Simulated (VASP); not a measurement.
# Fe (Fd-3m) in VASP: notebook

Runs on Fe. Level: RPBE. Tasks: single point.

Program: VASP 6.6.1. These are calculated values, not measurements. Logs are shortened: lines on timing, memory, paths and dates and some standing lists are left out, and cuts for length are marked.

## 1. The cell of the first run

The structure is cubic, space group Fd-3m (No. 227). Conventional cell: a = 4.917 Å, b = 4.917 Å, c = 4.917 Å, α = 90.00°, β = 90.00°, γ = 90.00°. Within 2.8 Å of Fe (site symmetry -43m) lie 4 Fe at 2.13 Å.

## 2. Single point, RPBE

The input, INCAR:

```
PREC = Accurate ; ENCUT = 520
EDIFF = 1E-7 ; ISMEAR = -1
SIGMA = 0.1 ; LREAL = False
LASPH = True ; NELM = 100
ALGO = Normal ; ISIF = 2
LWAVE = False ; LCHARG = False
GGA = RP ; NBANDS = 15
```

The input, KPOINTS:

```
Automatic mesh
0
Gamma
  12 12 12
```

The input, POSCAR:

```
Fe
1.0
    0.0000000000      2.4583365409      2.4583365409
    2.4583365409      0.0000000000      2.4583365409
    2.4583365409      2.4583365409      0.0000000000
Fe
2
Direct
    0.1250000000      0.1250000000      0.1250000000
    0.8750000000      0.8750000000      0.8750000000
```

Potentials or basis: VASP PAW PBE potentials, release 64 (Fe).

Launch:

```bash
$ cat potpaw_PBE.64/Fe/POTCAR > POTCAR
$ mpirun -np 1 vasp_std > vasp.out
```

OUTCAR:

```text
PREC = Accurate
   ENCUT = 520
   EDIFF = 1E-7
   ISMEAR = -1
   LREAL = False
   LASPH = True
   NELM = 100
   ISIF = 2
   GGA = RP

 ion  position               nearest neighbor table
   1  0.125  0.125  0.125-   2 2.13   2 2.13   2 2.13   2 2.13
   2  0.875  0.875  0.875-   1 2.13   1 2.13   1 2.13   1 2.13

  LATTYP: Found a face centered cubic cell.
 ALAT       =     4.9166730818

  Lattice vectors:

 A1 = (   0.0000000000,   2.4583365409,   2.4583365409)
 A2 = (   2.4583365409,   0.0000000000,   2.4583365409)
 A3 = (   2.4583365409,   2.4583365409,   0.0000000000)

Analysis of symmetry for initial positions (statically):
=====================================================================
 Subroutine PRICEL returns:
 Original cell was already a primitive cell.

 Routine SETGRP: Setting up the symmetry group for a
 face centered cubic supercell.

 Subroutine GETGRP returns: Found 48 space group operations
 (whereof 12 operations were pure point group operations)
 out of a pool of 48 trial point group operations.

The static configuration has the point symmetry D_3d.
 The point group associated with its full space group is O_h .

Analysis of symmetry for dynamics (positions and initial velocities):
=====================================================================
 Subroutine PRICEL returns:
 Original cell was already a primitive cell.

 Routine SETGRP: Setting up the symmetry group for a
 face centered cubic supercell.

 Subroutine GETGRP returns: Found 48 space group operations
 (whereof 12 operations were pure point group operations)
 out of a pool of 48 trial point group operations.

The dynamic configuration has the point symmetry D_3d.
 The point group associated with its full space group is O_h .

 Subroutine INISYM returns: Found 48 space group operations
 (whereof 12 operations are pure point group operations),
 and found     1 'primitive' translations

----------------------------------------------------------------------------------------

                                     Primitive cell

  volume of cell :      29.7135

  direct lattice vectors                    reciprocal lattice vectors
     0.000000000  2.458336541  2.458336541    -0.203389565  0.203389565  0.203389565
     2.458336541  0.000000000  2.458336541     0.203389565 -0.203389565  0.203389565
     2.458336541  2.458336541  0.000000000     0.203389565  0.203389565 -0.203389565

  length of vectors
     3.476612877  3.476612877  3.476612877     0.352281061  0.352281061  0.352281061
[... 91 lines left out ...]
   PSTRESS=    0.0 pullay stress
   NELECT =      16.0000    total number of electrons
   NUPDOWN=      -1.0000    fix difference up-down
   EMIN   =  10.00;   EMAX   =-10.00  energy-range for DOS
   EFERMI =   0.00;   METHOD = LEGACY
   ISMEAR =    -1;   SIGMA  =   0.10  broadening in eV -4-tet -1-fermi 0-gaus
   EFERMI_NEDOS =   21; number of points for ismear=-14 and -15
   IALGO  =     38    algorithm
   IMIX   =      4    mixing-type and parameters
     AMIX     =   0.40;   BMIX     =  1.00
     AMIX_MAG =   1.60;   BMIX_MAG =  1.00
  volume/ion in A,a.u.               =      14.86       100.26
  Fermi-wavevector in a.u.,A,eV,Ry     =   1.331875  2.516879 24.135255  1.773891
  Thomas-Fermi vector in A             =   2.460853
   LORBIT       =      0    0 simple, 1 ext, 2 COOP (PROOUT), +10 PAW based schemes
   GGA     = RP    functional components
   LHFCALC =     F    Hartree Fock is set to
   AEXX    =    0.0000 exact exchange contribution
   IVDW    =     0    specifies the selected vdW correction
   LEPSILON=     F    determine dielectric tensor
   LRPA    =     F    only Hartree local field effects (RPA)
 non-spin polarized calculation
  energy-cutoff  :      520.00
  volume of cell :       29.71
 maximum number of plane-waves:       821
 NGX is ok and might be reduce to    28
   NGX = 13   NGY = 13   NGZ = 13

 number of electron      15.9999998 magnetization

 Free energy of the ion-electron system (eV)
  ---------------------------------------------------
  ext. energy  EPLUGINS =         0.00000000
  ---------------------------------------------------
  free energy    TOTEN  =       -12.98140635 eV

  energy without entropy =      -12.89410958  energy(sigma->0) =      -12.93775796

 E-fermi :   3.5145     XC(G=0): -11.2832

 val. band max:        3.5070220433   @ k =   0.4167   0.3333   0.0000
 cond. band min:       3.5260456085   @ k =   0.4167   0.1667   0.0000
 fundamental gap:      0.0190235652
 Fermi energy:         3.5145481227

 k-point     1 :       0.0000    0.0000    0.0000
  band No.  band energies     occupation
      1      -3.0144      2.00000
      2       0.8722      2.00000
      3       0.8722      2.00000
      4       1.1396      2.00000
      5       1.1396      2.00000
      6       1.1396      2.00000
      7       3.1352      1.95595
      8       3.1352      1.95595
      9       3.1352      1.95595
     10       4.6830      0.00002
     11       4.6830      0.00002
     12      17.5148      0.00000
     13      17.5148      0.00000
     14      17.5148      0.00000
[... 401 lines left out ...]
      2       0.6642      2.00000
      3       0.8147      2.00000
      4       1.0311      2.00000
      5       1.6046      2.00000
      6       1.6496      2.00000
      7       2.6823      1.99951
      8       3.2838      1.81891
      9       3.8758      0.05253
     10       4.5092      0.00010
     11       4.6559      0.00002
     12       5.9847      0.00000
     13      10.9521      0.00000
     14      12.7274      0.00000
     15      15.3714      0.00000

 [... further k-points ...]

------------------------ aborting loop because EDIFF is reached ----------------------------------------

  FORCE on cell =-STRESS in cart. coord.  units (eV):
  Direction    XX          YY          ZZ          XY          YZ          ZX
  --------------------------------------------------------------------------------------
  -------------------------------------------------------------------------------------
  Total       -0.2273659     -0.2273659     -0.2273659      0.0000000      0.0000000      0.0000000
  in kB      -12.2597571    -12.2597571    -12.2597571      0.0000000      0.0000000      0.0000000
  external PRESSURE =     -12.2597571 kB  Pullay stress =       0.0000000 kB

 VOLUME and BASIS-vectors are now :
 -----------------------------------------------------------------------------
  energy-cutoff  :      520.00
  volume of cell :       29.71
      direct lattice vectors                 reciprocal lattice vectors
     0.000000000  2.458336541  2.458336541    -0.203389565  0.203389565  0.203389565
     2.458336541  0.000000000  2.458336541     0.203389565 -0.203389565  0.203389565
     2.458336541  2.458336541  0.000000000     0.203389565  0.203389565 -0.203389565

 POSITION                                       TOTAL-FORCE (eV/Angst)
 -----------------------------------------------------------------------------------
      0.61458      0.61458      0.61458        -0.000000     -0.000000     -0.000000
      4.30209      4.30209      4.30209         0.000000      0.000000      0.000000
 -----------------------------------------------------------------------------------
    total drift:                                0.000000     -0.000000     -0.000000

  FREE ENERGIE OF THE ION-ELECTRON SYSTEM (eV)
  ---------------------------------------------------
  free  energy   TOTEN  =       -12.9814063492 eV

  energy  without entropy=      -12.8941095798  energy(sigma->0) =      -12.93775796
```

OSZICAR:

```text
N       E                     dE             d eps       ncg     rms          rms(c)
DAV:   1     0.805425282453E+02    0.80543E+02   -0.70006E+03  2168   0.128E+03
DAV:   2    -0.122849885083E+02   -0.92828E+02   -0.81013E+02  2160   0.232E+02
DAV:   3    -0.144854963200E+02   -0.22005E+01   -0.21090E+01  2559   0.521E+01
DAV:   4    -0.145014574864E+02   -0.15961E-01   -0.15959E-01  2398   0.386E+00
DAV:   5    -0.145017029597E+02   -0.24547E-03   -0.24547E-03  2601   0.474E-01    0.114E+01
DAV:   6    -0.133060487319E+02    0.11957E+01   -0.95709E+00  2538   0.587E+01    0.356E+00
DAV:   7    -0.129943735768E+02    0.31168E+00   -0.12192E+00  2629   0.210E+01    0.138E+00
DAV:   8    -0.129824975311E+02    0.11876E-01   -0.13725E-02  2659   0.173E+00    0.508E-01
DAV:   9    -0.129814945298E+02    0.10030E-02   -0.27816E-03  2849   0.655E-01    0.769E-02
DAV:  10    -0.129814115892E+02    0.82941E-04   -0.10571E-04  2422   0.186E-01    0.150E-02
DAV:  11    -0.129814047325E+02    0.68567E-05   -0.79260E-06  2258   0.372E-02    0.230E-03
DAV:  12    -0.129814054192E+02   -0.68665E-06   -0.95526E-08  2025   0.387E-03    0.155E-03
DAV:  13    -0.129814063221E+02   -0.90292E-06   -0.36913E-08  1220   0.284E-03    0.101E-04
DAV:  14    -0.129814063492E+02   -0.27077E-07   -0.56969E-09  1143   0.925E-04
   1 F= -.12981406E+02 E0= -.12937758E+02  d E =-.872968E-01
```

stdout:

```text
POSCAR found type information on POSCAR Fe
 POSCAR found :  1 types and       2 ions
 scaLAPACK will be used
 -----------------------------------------------------------------------------
|                                                                             |
|                                                                             |
|     You enforced a specific xc type in the INCAR file but a different       |
|     I HOPE YOU KNOW WHAT YOU ARE DOING!                                     |
|                                                                             |
 -----------------------------------------------------------------------------

 LDA part: xc-table for (Slater+PW92), standard interpolation
 POSCAR, INCAR and KPOINTS ok, starting setup
 FFT: planning ... GRIDC
 FFT: planning ... GRID_SOFT
 FFT: planning ... GRID
 WAVECAR not read
 entering main loop
```

It took 15 s on 1 thread of Intel Xeon 6975P-C (Granite Rapids), shared host; peak memory 0.16 GiB.

What came out:

* Free energy: -12.9814 eV
* Pressure: -1.2 GPa
* Band gap on the k mesh: zero (band 8 reaches 3.76 eV, above the bottom of band 9 at 3.12 eV)

Levels at points of the mesh, in eV from the Fermi level:
```
           k point  band 5  band 6  band 7  band 8  band 9  band 10  band 11  band 12
(0.00, 0.00, 0.00)   -2.37   -2.37   -0.38   -0.38   -0.38     1.17     1.17    14.00
(0.50, 0.00, 0.00)   -2.39   -2.39   -1.07    0.15    0.15     0.94     0.94     2.39
(0.50, 0.50, 0.00)   -1.37   -1.37   -0.71   -0.71    1.13     1.13     2.65     2.65
```

Caveat: the PAW data sets were made with another functional, which shifts forces and pressure a little; the run has no spin polarisation. Spin polarisation is off, so any magnetic state and its effect on volume and gap are missing.

## 3. Single point, RPBE (volume scaled by 1.04)

The input, INCAR:

```
ALGO = Normal ; EDIFF = 1E-6
ENCUT = 520 ; GGA = RP
ISIF = 2 ; ISMEAR = -1
LASPH = True ; LCHARG = True
LELF = True ; LREAL = False
LVHAR = True ; LWAVE = False
NBANDS = 15 ; NELM = 100
PREC = Accurate ; SIGMA = 0.1
```

The input, KPOINTS:

```
k-points
0
Gamma
  12 12 12
```

The input, POSCAR:

```
Fe
1.0
    0.0000000000      2.4906867842      2.4906867842
    2.4906867842      0.0000000000      2.4906867842
    2.4906867842      2.4906867842      0.0000000000
Fe
2
Direct
    0.1250000000      0.1250000000      0.1250000000
    0.8750000000      0.8750000000      0.8750000000
```

Potentials or basis: VASP PAW PBE potentials, release 64 (Fe).

Launch:

```bash
$ cat potpaw_PBE.64/Fe/POTCAR > POTCAR
$ mpirun -np 1 vasp_std > vasp.out
```

OUTCAR:

```text
EDIFF = 1E-6
   ENCUT = 520
   GGA = RP
   ISIF = 2
   ISMEAR = -1
   LASPH = True
   LREAL = False
   NELM = 100
   PREC = Accurate

 ion  position               nearest neighbor table
   1  0.125  0.125  0.125-   2 2.16   2 2.16   2 2.16   2 2.16
   2  0.875  0.875  0.875-   1 2.16   1 2.16   1 2.16   1 2.16

  LATTYP: Found a face centered cubic cell.
 ALAT       =     4.9813735684

  Lattice vectors:

 A1 = (   0.0000000000,   2.4906867842,   2.4906867842)
[... 617 lines left out ...]

 [... further k-points ...]

------------------------ aborting loop because EDIFF is reached ----------------------------------------

  FORCE on cell =-STRESS in cart. coord.  units (eV):
  Direction    XX          YY          ZZ          XY          YZ          ZX
  --------------------------------------------------------------------------------------
  -------------------------------------------------------------------------------------
  Total       -1.1603162     -1.1603162     -1.1603162     -0.0000000     -0.0000000      0.0000000
  in kB      -60.1588608    -60.1588608    -60.1588608     -0.0000000     -0.0000000      0.0000000
  external PRESSURE =     -60.1588608 kB  Pullay stress =       0.0000000 kB

 VOLUME and BASIS-vectors are now :
 -----------------------------------------------------------------------------
  energy-cutoff  :      520.00
  volume of cell :       30.90
      direct lattice vectors                 reciprocal lattice vectors
     0.000000000  2.490686784  2.490686784    -0.200747843  0.200747843  0.200747843
     2.490686784  0.000000000  2.490686784     0.200747843 -0.200747843  0.200747843
     2.490686784  2.490686784  0.000000000     0.200747843  0.200747843 -0.200747843

 POSITION                                       TOTAL-FORCE (eV/Angst)
 -----------------------------------------------------------------------------------
      0.62267      0.62267      0.62267        -0.000000     -0.000000     -0.000000
      4.35870      4.35870      4.35870         0.000000      0.000000      0.000000
 -----------------------------------------------------------------------------------
    total drift:                                0.000000     -0.000000     -0.000000

  FREE ENERGIE OF THE ION-ELECTRON SYSTEM (eV)
  ---------------------------------------------------
  free  energy   TOTEN  =       -12.9538543002 eV

  energy  without entropy=      -12.8622746626  energy(sigma->0) =      -12.90806448
```

stdout:

```text
POSCAR found type information on POSCAR Fe
 POSCAR found :  1 types and       2 ions
 scaLAPACK will be used
 -----------------------------------------------------------------------------
|                                                                             |
|                                                                             |
|     You enforced a specific xc type in the INCAR file but a different       |
|     I HOPE YOU KNOW WHAT YOU ARE DOING!                                     |
|                                                                             |
 -----------------------------------------------------------------------------

 LDA part: xc-table for (Slater+PW92), standard interpolation
 POSCAR, INCAR and KPOINTS ok, starting setup
 FFT: planning ... GRIDC
 FFT: planning ... GRID_SOFT
 FFT: planning ... GRID
 WAVECAR not read
 entering main loop
```

It took 15 s on 1 thread of Intel Xeon 6975P-C (Granite Rapids), shared host; peak memory 0.17 GiB.

Results:

- Free energy: -12.9539 eV
- Pressure: -6.0 GPa
- Band gap on the k mesh: zero (band 8 reaches 3.43 eV, above the bottom of band 9 at 2.83 eV)

Caveat: the PAW data sets were made with another functional, which shifts forces and pressure a little; the run has no spin polarisation.

## 4. Single point, RPBE (volume scaled by 1.08)

The input, INCAR:

```
PREC = Accurate ; ENCUT = 520
EDIFF = 1E-6 ; ISMEAR = -1
SIGMA = 0.1 ; LREAL = F
LASPH = T ; NELM = 80
ALGO = Normal ; ISIF = 2
LWAVE = F ; LCHARG = F
GGA = RP ; NBANDS = 15
```

The input, KPOINTS:

```
regular mesh
0
Gamma
  12 12 12
```

The input, POSCAR:

```
Fe
1.0
    0.0000000000      2.5222178123      2.5222178123
    2.5222178123      0.0000000000      2.5222178123
    2.5222178123      2.5222178123      0.0000000000
Fe
2
Direct
    0.1250000000      0.1250000000      0.1250000000
    0.8750000000      0.8750000000      0.8750000000
```

Launch:

```bash
$ cat potpaw_PBE.64/Fe/POTCAR > POTCAR
$ mpirun -np 1 vasp_std > vasp.out
```

Run time: 14 s. Hardware: 1 thread of Intel Xeon 6975P-C (Granite Rapids), shared host; peak memory 0.17 GiB.

Results (log left out):

```
Free energy            : -12.8944 eV
Pressure               : -9.9 GPa
Band gap on the k mesh : zero (band 8 reaches 3.12 eV, above the bottom of band 9 at 2.55 eV)
```

Levels at points of the mesh, in eV from the Fermi level:
| k point | band 4 | band 5 | band 6 | band 7 | band 8 | band 9 | band 10 | band 11 | band 12 | band 13 |
| --- | --- | --- | --- | --- | --- | --- | --- | --- | --- | --- |
| (0.00, 0.00, 0.00) | -2.18 | -2.18 | -2.18 | -0.34 | -0.34 | -0.34 | 1.03 | 1.03 | 13.23 | 13.23 |
| (0.50, 0.00, 0.00) | -2.24 | -2.18 | -2.18 | -0.99 | 0.12 | 0.12 | 0.83 | 0.83 | 2.15 | 9.85 |
| (0.50, 0.50, 0.00) | -2.11 | -1.35 | -1.35 | -0.64 | -0.64 | 1.01 | 1.01 | 2.44 | 2.44 | 5.09 |

Caveat: the PAW data sets were made with another functional, which shifts forces and pressure a little; the run has no spin polarisation. Spin polarisation is off, so any magnetic state and its effect on volume and gap are missing.

## 5. Summary

```tsv
cell	gap on the mesh (eV)	pressure (GPa)
a = 3.477 Å, angles 60.0°, 2 atoms	none	-1.2
a = 3.522 Å, angles 60.0°, 2 atoms	none	-6.0
a = 3.567 Å, angles 60.0°, 2 atoms	none	-9.9
```

Alike in all rows: task single point; level RPBE; potentials or basis VASP PAW PBE potentials, release 64 (Fe); no spin polarisation; k mesh 12 × 12 × 12; cutoff (eV) 520; smearing fermi-dirac 0.1 eV.

Caveats: the PAW data sets were made with another functional, which shifts forces and pressure a little; the run has no spin polarisation.

Absolute energies hang on the potentials; compare differences alone.
